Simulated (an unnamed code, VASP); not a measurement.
# SbS4: VASP beside the unnamed code

```
Sb S
1.0
    -2.15770    2.15770    6.35548
     2.15770   -2.15770    6.35548
     2.15770    2.15770   -6.35548
Sb S
1 4
Direct
  0.00000 0.00000 0.00000
  0.59418 0.14597 0.00000
  0.14597 0.59418 0.00000
  0.40582 0.40582 0.55179
  0.85403 0.85403 0.44821
```

Alike in both runs: functional r2SCAN; k mesh 6 × 6 × 6; occupations gaussian, width 0.1 eV; no spin polarisation.

The unnamed code relaxed the structure, and its values are those at the end. VASP's run is a single point on that final structure, the one shown.

|  | VASP | unnamed code |
| --- | --- | --- |
| version | VASP 6.6.1 | unnamed code |
| potentials or method | VASP PAW PBE potentials, release 64 (Sb, S) | scalar-relativistic, plane waves, PAW |
| plane-wave cutoff (eV) | 520 | 500 |
| valence electrons in the cell | 29 | 39 |

|  | VASP | unnamed code | unnamed code less VASP |
| --- | --- | --- | --- |
| gap on the k mesh at the Fermi level (eV) | none | none | - |
| pressure (GPa) | 0.0 | 0.0 | -0.01 |
| rms of the force components (eV/Å) | 0.014 | 0.013 | -0.0016 |

VASP's potentials were made for PBE, not for r2SCAN. A gap of «none» marks a metal or a gap that the smearing closes. The functional is the same, so the differences come from potentials, cutoffs and numerics. VASP's potentials hold 29 valence electrons a cell and the unnamed code's 39, so a difference there can come from the potentials and not from the codes.

Neither program's run includes spin-orbit coupling.

Run times:

|  | VASP | unnamed code |
| --- | --- | --- |
| wall time | not given | 93 s |
| run on | 1 core | 2 threads |
| processor | Intel Xeon 6975P-C (Granite Rapids) | Intel Xeon 6975P-C (Granite Rapids) |
| launch command | `mpirun -np 1 vasp_std > vasp.out` | `dft run input.yaml --threads 2 --pin off --max-ram 5120MiB --backend cpu --events-out ev --progress --plain --runs-dir out` |

Each time is that of a single run on a host shared with other jobs, which can slow it. The unnamed code's time covers its whole relaxation, of 13 steps. The unnamed code was a development build.
